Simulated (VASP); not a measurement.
TiN: single point with PBE

TiN:

```
CELL_PARAMETERS angstrom
0.00000 2.12332 2.12332
2.12332 0.00000 2.12332
2.12332 2.12332 0.00000
ATOMIC_POSITIONS crystal
Ti 0.00000 0.00000 0.00000
N 0.50000 0.50000 0.50000
```

| Item | Value |
| --- | --- |
| Program | VASP 6.6.1 |
| Task | single point |
| Functional | PBE |
| Potentials or basis | VASP PAW PBE potentials, release 64 (Ti_sv, N) |
| Cutoff | 520 eV |
| k mesh | 20 × 20 × 20 |
| Occupations | gaussian, width 0.15 eV |
| Spin | collinear spin |
| Starting moments | [0.625, 0.0] μB |
| Fixed moment | 0.625 μB |

* Pressure: 3.6 GPa
* Net moment: 0.62 μB per cell
* Site moments: Ti +0.48; N +0.03 μB
* Valence electrons inside the program's atomic spheres: Ti 10.38; N 3.75

Run time: 120 s on 1 thread of Intel(R) Xeon(R) Platinum 8488C (Sapphire Rapids), on a shared host, peak memory 0.26 GiB.

Caveat: the cell stands under pressure; the total moment is fixed, so each spin has its own Fermi level and the state may be an excited one.
